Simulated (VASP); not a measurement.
**PtSe: single point with LDA+U**

PtSe:

```
Pt Se
1.0
     0.00000    2.79841    2.79841
     5.59682    2.79841    2.79841
     5.59682    5.59682    0.00000
Pt Se
2 2
Direct
  0.50000 0.50000 0.00000
  0.50000 0.50000 0.50000
  0.00000 0.00000 0.00000
  0.00000 0.00000 0.50000
```

* Program: VASP 6.6.1
* Task: single point
* Functional: LDA
* Potentials or basis: VASP PAW LDA potentials, release 64 (Pt, Se)
* Cutoff: 500 eV
* k mesh: 6 × 6 × 6
* Occupations: gaussian, width 0.05 eV
* Spin: collinear spin, zero start
* Starting moments: [0.0, 0.0, 0.0, 0.0] μB
* Hubbard terms: Pt d U = 2.0 eV

```
Pressure                                              : -21.6 GPa
Band gap on the k mesh                                : zero (filled and empty bands overlap)
Net moment                                            : 0.00 μB per cell
Valence electrons inside the program's atomic spheres : Pt 9.05; Se 3.62
```

Stress tensor (GPa, compression positive):
```
-21.50   0.00   0.00
  0.00 -21.67   0.00
  0.00   0.00 -21.67
```

Levels at points of the mesh, in eV from the Fermi level:
Spin up:
```tsv
k point	band 13	band 14	band 15	band 16	band 17	band 18	band 19	band 20
(0.00, 0.00, 0.00)	-1.64	-1.64	-1.05	-1.02	-1.02	-1.01	0.22	0.64
(0.50, 0.00, 0.00)	-1.47	-1.47	2.26	2.26	2.27	2.27	3.66	3.66
(0.50, 0.50, 0.00)	-1.65	-1.65	-1.64	-1.64	-1.05	-1.05	0.22	0.22
(0.00, 0.00, 0.50)	-1.32	-1.32	-0.82	-0.82	2.06	2.06	4.93	4.93
(0.50, 0.00, 0.50)	-1.54	-1.54	-1.26	-1.26	-1.16	-1.16	4.24	4.24
(0.00, 0.50, 0.50)	-0.82	-0.82	-0.82	-0.82	-0.75	-0.75	3.81	3.81
```
Spin down:
```tsv
k point	band 14	band 15	band 16	band 17	band 18	band 19
(0.00, 0.00, 0.00)	-1.64	-1.05	-1.02	-1.02	-1.01	0.22
(0.50, 0.00, 0.00)	-1.47	2.26	2.26	2.27	2.27	3.66
(0.50, 0.50, 0.00)	-1.65	-1.64	-1.64	-1.05	-1.05	0.22
(0.00, 0.00, 0.50)	-1.32	-0.82	-0.82	2.06	2.06	4.93
(0.50, 0.00, 0.50)	-1.54	-1.26	-1.26	-1.16	-1.16	4.24
(0.00, 0.50, 0.50)	-0.82	-0.82	-0.82	-0.75	-0.75	3.81
```

Eigenvalues of the final occupation matrices:
```csv
site,spin,trace,eigenvalues
site 1 d,1,4.15,0.73 0.73 0.90 0.90 0.90
site 1 d,2,4.15,0.73 0.73 0.90 0.90 0.90
site 2 d,1,4.15,0.73 0.73 0.90 0.90 0.90
site 2 d,2,4.15,0.73 0.73 0.90 0.90 0.90
```

It took 5.1 min on 1 thread of Oxide Virtual Turin-like Processor, with other jobs on the host, peak memory 0.3 GiB.

Caveat: the cell stands under tension; spin-orbit coupling is left out, which moves the levels of the heavy elements.
